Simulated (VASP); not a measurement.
Write the native input for VASP 6.6.1 that does the following.

```
Task                   : single point
Functional             : LDA
Potentials or basis    : VASP PAW LDA potentials, release 64 (Mo_sv, S)
Cutoff                 : 500 eV
k mesh                 : 8 × 8 × 8
Occupations            : gaussian, width 0.01 eV
Spin                   : no spin polarisation
Dipole correction      : no
Further INCAR settings : ALGO = Normal; EDIFF = 1e-06; NBANDS = 20
```

The structure of MoS2 lies in POSCAR:

```
MoS2
1.0
    1.5196691387      0.8773813863      5.4239651736
   -1.5196691387      0.8773813863      5.4239651736
    0.0000000000     -1.7547627726      5.4239651736
Mo S
1 2
Direct
   -0.0000504854     -0.0000504854     -0.0000504854
    0.2379279042      0.2379279042      0.2379279042
    0.4291225812      0.4291225812      0.4291225812
```

These files were run (other wordings do the same):

INCAR

```
SYSTEM = MoS2
PREC = Accurate
ENCUT = 500
EDIFF = 1E-6
ISMEAR = 0
SIGMA = 0.01
LREAL = .False.
LASPH = .True.
NELM = 120
ALGO = Normal
ISIF = 2
LWAVE = .False.
LCHARG = .False.
NBANDS = 20
GGA_COMPAT = .False.
```

KPOINTS

```
regular mesh
0
Gamma
  8 8 8
  0 0 0
```

Potentials or basis: VASP PAW LDA potentials, release 64 (Mo_sv, S).

Launch:

```bash
$ cat potpaw_LDA.64/Mo_sv/POTCAR potpaw_LDA.64/S/POTCAR > POTCAR
$ mpirun -np 1 vasp_std > vasp.out
```

Results of the run:

| Quantity | Value |
| --- | --- |
| Pressure | 15.2 GPa |
| Largest force | 0.006 eV/Å |
| Band gap on the k mesh | 0.17 eV (least direct gap 1.49 eV) |

Caveat: the cell stands under pressure.

Run time: 2.2 min on 1 thread of Intel(R) Xeon(R) Processor (Emerald Rapids) (shared host), peak memory 0.24 GiB.
